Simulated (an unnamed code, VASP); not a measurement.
## Cl in VASP and in the unnamed code

Contents of INCAR:

```
ALGO = Normal ; EDIFF = 1E-7
ENCUT = 520 ; GGA = PS
ISIF = 2 ; ISMEAR = -1
LASPH = T ; LCHARG = F
LREAL = F ; LWAVE = F
NBANDS = 14 ; NELM = 100
PREC = Accurate ; SIGMA = 0.08
```

The input KPOINTS:

```
k-points
0
Gamma
  15 15 8
```

POSCAR

```
Cl
1.0
    2.9301437371      0.0000000000      0.0000000000
   -1.4650718685      2.5375789130      0.0000000000
    0.0000000000      0.0000000000      3.8724671356
Cl
2
Direct
    0.3333333333      0.6666666667      0.2500000000
    0.6666666667      0.3333333333      0.7500000000
```

Input for the unnamed code:

```yaml
crystal:
  lattice:
    - [2.9301437371, 0.0, 0.0]
    - [-1.4650718685, 2.537578913, 0.0]
    - [0.0, 0.0, 3.8724671356]
  atoms:
    - { symbol: Cl, position: [0.3333333333, 0.6666666667, 0.25] }
    - { symbol: Cl, position: [0.6666666667, 0.3333333333, 0.75] }
kpoints:
  mp_grid: { grid: [15, 15, 8] }
scf:
  occupations: { method: fermi_dirac, width: 0.08 }
hamiltonian:
  xc: pbesol
  pseudopotentials: { kind: paw }
output:
  forces: true
  stress: true
  eigenvalues: true
  populations: true
```

Change from the starting cell: volume scaled by 0.7, PAW files.

Alike in both runs: task single point; functional PBEsol; k mesh 15 × 15 × 8; occupations fermi-dirac, width 0.08 eV; no spin polarisation.

```csv
,VASP,unnamed code
version,VASP 6.6.1,unnamed code
potentials or method,"VASP PAW PBE potentials, release 64 (Cl)","PAW with the unnamed code's default frozen-core files, scalar-relativistic"
plane-wave cutoff (eV),520,420
valence electrons in the cell,14,14
```

The unnamed code gave:

* pressure (GPa): 29.4

Problem. Which values does VASP return?

Solution. Pressure (GPa): 29.3.

VASP's potentials were made for PBE, not for PBEsol. Both programs put the cell under a high pressure, so it lies far from rest at this level. The functional is the same, so the differences come from potentials, cutoffs and numerics.

How long it took:

|  | VASP | unnamed code |
| --- | --- | --- |
| wall time | not given | 3.2 s |
| run on | 1 core | 1 thread |
| processor | AMD EPYC 9R45 (Zen 5) | Arm Neoverse V1 |
| launch command | `mpirun -np 1 vasp_std > vasp.out` | `dft run input.yaml --threads 1 --pin off --max-ram 2048MiB --backend cpu --events-out ev --progress --plain --runs-dir out` |

Each run was timed once on a shared host, so it is rough. A run may also have computed things that aren't shown. The unnamed code was a development build. These times show the scale of the cost.
